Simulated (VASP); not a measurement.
Here is a VASP 6.6.1 calculation.

File POSCAR:

```
Sc
1.0
   -1.8207856182      1.8207856182      1.8207856182
    1.8207856182     -1.8207856182      1.8207856182
    1.8207856182      1.8207856182     -1.8207856182
Sc
1
Direct
    0.0000000000      0.0000000000      0.0000000000
```

INCAR.step1

```
ALGO = Normal
EDIFF = 1E-5
ENCUT = 550
GGA = PE
GGA_COMPAT = False
ISMEAR = -1
LASPH = True
LCHARG = False
LREAL = False
LWAVE = True
NBANDS = 12
NELM = 120
PREC = Accurate
SIGMA = 0.1
```

INCAR.step2

```
ALGO = Normal
EDIFF = 1E-6
ENCUT = 550
GGA_COMPAT = False
ISIF = 2
ISMEAR = -1
ISTART = 1
LASPH = True
LCHARG = False
LMIXTAU = True
LREAL = False
LWAVE = False
METAGGA = R2SCAN
NBANDS = 12
NELM = 120
PREC = Accurate
SIGMA = 0.1
```

Contents of KPOINTS:

```
k-points
0
Gamma
  14 14 14
```

Potentials or basis: VASP PAW PBE potentials, release 64 (Sc_sv).

Run with:

```sh
$ cat potpaw_PBE.64/Sc_sv/POTCAR > POTCAR
$ cp INCAR.step1 INCAR
$ mpirun -np 1 vasp_std > vasp.out
$ cp INCAR.step2 INCAR
$ mpirun -np 1 vasp_std > vasp.out
```

(1) Estimate the pressure.

(2) What does it give for the band gap on the k mesh?

Answers

(1) 2.6 GPa.

(2) zero (an odd number of electrons rules out a gap without spin polarisation).

Caveat: the PAW data sets were made with another functional, which shifts forces and pressure a little.

Run time: the r2SCAN single point behind this took 61 s of wall time on one MPI rank of Intel Xeon 8481C. The host was shared with other jobs.
